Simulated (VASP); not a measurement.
# Ni (Fm-3m) in VASP: single point with PBE

Aim: the single point of Ni with PBE.

All numbers are computed with VASP 6.6.1; they aren't measurements. Logs are shortened: lines on timing, memory, paths and dates and some standing lists are left out, and cuts for length are marked.

### 1 The cell of the first run

Symmetry: Fm-3m, No. 225, cubic system. Conventional cell: a = 3.517 Å, b = 3.517 Å, c = 3.517 Å, α = 90.00°, β = 90.00°, γ = 90.00°. Within 3.3 Å of Ni (site symmetry m-3m) lie 12 Ni at 2.49 Å.

### 2 Single point, PBE, collinear spin, antiferromagnetic start

The input, INCAR:

```
SYSTEM = Ni
PREC = Accurate
ENCUT = 520
EDIFF = 1E-7
ISMEAR = -1
SIGMA = 0.05
LREAL = .False.
LASPH = .True.
NELM = 150
ALGO = Normal
ISIF = 2
LWAVE = .False.
LCHARG = .False.
ISPIN = 2
MAGMOM = 2 -2
LORBIT = 11
LMAXMIX = 4
GGA = PE
NBANDS = 21
ISYM = 0
```

The input, KPOINTS:

```
regular mesh
0
Gamma
  8 13 11
  0 0 0
```

The input, POSCAR:

```
Ni
1.0
   -1.7585000000     -3.5170000000     -1.7585000000
   -1.7585000000      0.0000000000     -1.7585000000
    1.7585000000      0.0000000000     -1.7585000000
Ni
2
Direct
    0.0000000000      0.0000000000      0.0000000000
    0.5000000000      0.0000000000      0.5000000000
```

Potentials or basis: VASP PAW PBE potentials, release 64 (Ni).

Started as:

```sh
$ cat potpaw_PBE.64/Ni/POTCAR > POTCAR
$ mpirun -np 1 vasp_std > vasp.out
```

OUTCAR:

```text
SYSTEM = Ni
   PREC = Accurate
   ENCUT = 520
   EDIFF = 1E-7
   ISMEAR = -1
   LREAL = .False.
   LASPH = .True.
   NELM = 150
   ISIF = 2
   ISPIN = 2
   LORBIT = 11
   GGA = PE
   ISYM = 0

 ion  position               nearest neighbor table
   1  0.000  0.000  0.000-   2 2.49   2 2.49   2 2.49   2 2.49   2 2.49   2 2.49   2 2.49   2 2.49

   2  0.500  0.000  0.500-   1 2.49   1 2.49   1 2.49   1 2.49   1 2.49   1 2.49   1 2.49   1 2.49

IMPORTANT INFORMATION: All symmetrisations will be switched off!
NOSYMM: (Re-)initialisation of all symmetry stuff for point group C_1.

----------------------------------------------------------------------------------------

                                     Primitive cell

  volume of cell :      21.7514

  direct lattice vectors                    reciprocal lattice vectors
    -1.758500000 -3.517000000 -1.758500000     0.000000000 -0.284333239  0.000000000
    -1.758500000  0.000000000 -1.758500000    -0.284333239  0.284333239 -0.284333239
     1.758500000  0.000000000 -1.758500000     0.284333239  0.000000000 -0.284333239

  length of vectors
     4.307427713  2.486894549  2.486894549     0.284333239  0.492479615  0.402107922

  position of ions in fractional coordinates (direct lattice)
     0.000000000  0.000000000  0.000000000
     0.500000000  0.000000000  0.500000000

  ion indices of the primitive-cell ions
   primitive index   ion index
                 1           1
                 2           2

----------------------------------------------------------------------------------------

 KPOINTS: regular mesh

Automatic generation of k-mesh.
 Grid dimensions read from file:
 generate k-points for:    8   13   11

 Generating k-lattice:

  Cartesian coordinates                     Fractional coordinates (reciprocal lattice)
     0.000000000 -0.035541655  0.000000000     0.125000000  0.000000000  0.000000000
    -0.021871788  0.021871788 -0.021871788     0.000000000  0.076923077  0.000000000
     0.025848476  0.000000000 -0.025848476     0.000000000  0.000000000  0.090909091

  Length of vectors
     0.035541655  0.037883047  0.036555266

  Shift w.r.t. Gamma in fractional coordinates (k-lattice)
     0.000000000  0.000000000  0.000000000

 -----------------------------------------------------------------------------
|                                                                             |
|           W    W    AA    RRRRR   N    N  II  N    N   GGGG   !!!           |
|           W    W   A  A   R    R  NN   N  II  NN   N  G    G  !!!           |
|           W    W  A    A  R    R  N N  N  II  N N  N  G       !!!           |
|           W WW W  AAAAAA  RRRRR   N  N N  II  N  N N  G  GGG   !            |
|           WW  WW  A    A  R   R   N   NN  II  N   NN  G    G                |
|           W    W  A    A  R    R  N    N  II  N    N   GGGG   !!!           |
|                                                                             |
|     Your reciprocal lattice and k-lattice belong to different lattice       |
|     classes:                                                                |
|                                                                             |
|        The reciprocal lattice is simple tetragonal,                         |
|        whereas your k-lattice is simple monoclinic.                         |
|                                                                             |
|     Results are often still useful ...                                      |
|                                                                             |
 -----------------------------------------------------------------------------

 WARNING: IBZKPT: internal override: KBLOWUP is changed to .FALSE.
      ... skipping the blow-up phase ...

 Subroutine IBZKPT returns following result:
 ===========================================

 Found    573 irreducible k-points:

 Following reciprocal coordinates:
            Coordinates               Weight
  0.000000  0.000000  0.000000      1.000000
  0.125000  0.000000  0.000000      2.000000
  0.250000  0.000000  0.000000      2.000000
  0.375000  0.000000  0.000000      2.000000
  0.500000  0.000000  0.000000      1.000000
  0.000000  0.076923  0.000000      2.000000
[... 16 lines left out ...]
  0.125000  0.230769  0.000000      2.000000
  0.250000  0.230769  0.000000      2.000000
 [... further k-points ...]
   k-points           NKPTS =    573   k-points in BZ     NKDIM =    573   number of bands    NBANDS=     21
   number of dos      NEDOS =    301   number of ions     NIONS =      2
   total plane-waves  NPLWV =  10368
   dimension x,y,z NGX =    32 NGY =   18 NGZ =   18
   dimension x,y,z NGXF=    64 NGYF=   36 NGZF=   36
   ions per type =               2
   NGX,Y,Z   is equivalent  to a cutoff of  12.35, 12.03, 12.03 a.u.
   NGXF,Y,Z  is equivalent  to a cutoff of  24.70, 24.07, 24.07 a.u.
 SYSTEM =  Ni
   PREC   = accura    normal or accurate (medium, high low for compatibility)
   ISTART =      0    job   : 0-new  1-cont  2-samecut
   ICHARG =      2    charge: 1-file 2-atom 10-const
   ISPIN  =      2    spin polarized calculation?
   LNONCOLLINEAR =      F non collinear calculations
   LSORBIT =      F    spin-orbit coupling
   LASPH  =      T    aspherical Exc in radial PAW
   ENCUT  =  520.0 eV  38.22 Ry    6.18 a.u.   8.01  4.62  4.62*2*pi/ulx,y,z
   NELM   =    150;   NELMIN=  2; NELMDL= -5     # of ELM steps
   EDIFF  = 0.1E-06   stopping-criterion for ELM
   LREAL  =      F    real-space projection
   EDIFFG = 0.1E-05   stopping-criterion for IOM
   NSW    =      0    number of steps for IOM
   IBRION =     -1    ionic relax: 0-MD 1-quasi-New 2-CG
   NFREE  =      0    steps in history (QN), initial steepest desc. (CG)
   ISIF   =      2    stress and relaxation
   ISYM   =      0    0-nonsym 1-usesym 2-fastsym
   POTIM  = 0.5000    time-step for ionic-motion
   TEBEG  =    0.0;   TEEND  =   0.0 temperature during run
   PSTRESS=    0.0 pullay stress
   NELECT =      20.0000    total number of electrons
   NUPDOWN=      -1.0000    fix difference up-down
   EMIN   =  10.00;   EMAX   =-10.00  energy-range for DOS
   EFERMI =   0.00;   METHOD = LEGACY
   ISMEAR =    -1;   SIGMA  =   0.05  broadening in eV -4-tet -1-fermi 0-gaus
   EFERMI_NEDOS =   21; number of points for ismear=-14 and -15
   IALGO  =     38    algorithm
   IMIX   =      4    mixing-type and parameters
     AMIX     =   0.40;   BMIX     =  1.00
     AMIX_MAG =   1.60;   BMIX_MAG =  1.00
  volume/ion in A,a.u.               =      10.88        73.39
  Fermi-wavevector in a.u.,A,eV,Ry     =   1.591924  3.008301 34.480204  2.534224
  Thomas-Fermi vector in A             =   2.690389
   LORBIT       =     11    0 simple, 1 ext, 2 COOP (PROOUT), +10 PAW based schemes
   GGA     = PE    functional components
   LHFCALC =     F    Hartree Fock is set to
   AEXX    =    0.0000 exact exchange contribution
   IVDW    =     0    specifies the selected vdW correction
   LEPSILON=     F    determine dielectric tensor
   LRPA    =     F    only Hartree local field effects (RPA)
 spin polarized calculation
  energy-cutoff  :      520.00
  volume of cell :       21.75
 maximum number of plane-waves:       606
   NGX = 15   NGY =  9   NGZ =  9

 number of electron      20.0000023 magnetization      -0.0000028

 number of electron      20.0000023 magnetization       0.0000005

 Free energy of the ion-electron system (eV)
  ---------------------------------------------------
  ext. energy  EPLUGINS =         0.00000000
  ---------------------------------------------------
  free energy    TOTEN  =       -10.85293034 eV

  energy without entropy =      -10.79552521  energy(sigma->0) =      -10.82422778

 E-fermi :   9.1927     XC(G=0): -13.2562

 val. band max:        9.1906070573   @ k =   0.3750  -0.0769   0.4545
 cond. band min:       9.1933981862   @ k =   0.0000   0.3846   0.0000
 fundamental gap:      0.0027911289
 Fermi energy:         9.1926904028

 spin component 1

 k-point     1 :       0.0000    0.0000    0.0000
  band No.  band energies     occupation
      1       0.3512      1.00000
      2       4.9183      1.00000
      3       5.5079      1.00000
      4       7.3403      1.00000
      5       7.3440      1.00000
      6       7.3487      1.00000
[... 13 lines left out ...]
     20      36.9625      0.00000
     21      36.9651      0.00000

 k-point     2 :       0.1250    0.0000    0.0000
  band No.  band energies     occupation
      1       0.5551      1.00000
      2       4.9202      1.00000
      3       5.5718      1.00000
      4       7.2731      1.00000
      5       7.3981      1.00000
      6       7.4018      1.00000
[... 520 lines left out ...]
 k-point    24 :       0.2500    0.2308    0.0000
  band No.  band energies     occupation
      1       1.6981      1.00000
      2       5.5562      1.00000
      3       5.8969      1.00000
      4       6.9925      1.00000
      5       7.5665      1.00000
      6       7.6223      1.00000
[... 13 lines left out ...]
     20      38.3391      0.00000
     21      38.6280      0.00000

 [... further k-points ...]

 spin component 2

 k-point     1 :       0.0000    0.0000    0.0000
  band No.  band energies     occupation
      1       0.3512      1.00000
      2       4.9183      1.00000
      3       5.5079      1.00000
      4       7.3403      1.00000
      5       7.3440      1.00000
      6       7.3487      1.00000
[... 13 lines left out ...]
     20      36.9625      0.00000
     21      36.9651      0.00000

 k-point     2 :       0.1250    0.0000    0.0000
  band No.  band energies     occupation
      1       0.5551      1.00000
      2       4.9202      1.00000
      3       5.5718      1.00000
      4       7.2731      1.00000
      5       7.3981      1.00000
      6       7.4018      1.00000
[... 520 lines left out ...]
 k-point    24 :       0.2500    0.2308    0.0000
  band No.  band energies     occupation
      1       1.6981      1.00000
      2       5.5562      1.00000
      3       5.8969      1.00000
      4       6.9925      1.00000
      5       7.5665      1.00000
      6       7.6223      1.00000
[... 13 lines left out ...]
     20      38.3391      0.00000
     21      38.6280      0.00000

 [... further k-points ...]

------------------------ aborting loop because EDIFF is reached ----------------------------------------

  FORCE on cell =-STRESS in cart. coord.  units (eV):
  Direction    XX          YY          ZZ          XY          YZ          ZX
  --------------------------------------------------------------------------------------
  -------------------------------------------------------------------------------------
  Total       -0.0922012     -0.1185888     -0.0922016     -0.0012132     -0.0012133     -0.0155471
  in kB       -6.7914092     -8.7350869     -6.7914377     -0.0893626     -0.0893684     -1.1451770
  external PRESSURE =      -7.4393113 kB  Pullay stress =       0.0000000 kB

 VOLUME and BASIS-vectors are now :
 -----------------------------------------------------------------------------
  energy-cutoff  :      520.00
  volume of cell :       21.75
      direct lattice vectors                 reciprocal lattice vectors
    -1.758500000 -3.517000000 -1.758500000     0.000000000 -0.284333239  0.000000000
    -1.758500000  0.000000000 -1.758500000    -0.284333239  0.284333239 -0.284333239
     1.758500000  0.000000000 -1.758500000     0.284333239  0.000000000 -0.284333239

 POSITION                                       TOTAL-FORCE (eV/Angst)
 -----------------------------------------------------------------------------------
      0.00000      0.00000      0.00000        -0.000000      0.000000      0.000000
      0.00000     -1.75850     -1.75850         0.000000     -0.000000     -0.000000
 -----------------------------------------------------------------------------------
    total drift:                                0.000000     -0.000000     -0.000000

  FREE ENERGIE OF THE ION-ELECTRON SYSTEM (eV)
  ---------------------------------------------------
  free  energy   TOTEN  =       -10.8529303435 eV

  energy  without entropy=      -10.7955252071  energy(sigma->0) =      -10.82422778

 total charge

# of ion       s       p       d       tot
------------------------------------------
    1        0.494   0.493   8.325   9.313
    2        0.494   0.493   8.325   9.313
--------------------------------------------------
tot          0.988   0.987  16.650  18.625

 magnetization (x)

# of ion       s       p       d       tot
------------------------------------------
    1        0.000   0.001   0.091   0.092
    2       -0.000  -0.001  -0.091  -0.092
--------------------------------------------------
tot          0.000  -0.000   0.000   0.000
```

Wall time 7.6 min (1 thread of Intel Xeon 8481C, shared host); peak memory 0.44 GiB.

Results:

```yaml
Free_energy: -10.8529 eV
Pressure: -0.7 GPa
Band_gap_on_the_k_mesh: zero (filled and empty bands overlap)
Net_moment: 0.00 μB per cell
Site_moments: Ni +0.09, -0.09 μB
Valence_electrons_inside_the_program's_atomic_spheres: Ni 9.31
```

Stress tensor (GPa, compression positive):
```
-0.68 -0.01 -0.11
-0.01 -0.87 -0.01
-0.11 -0.01 -0.68
```
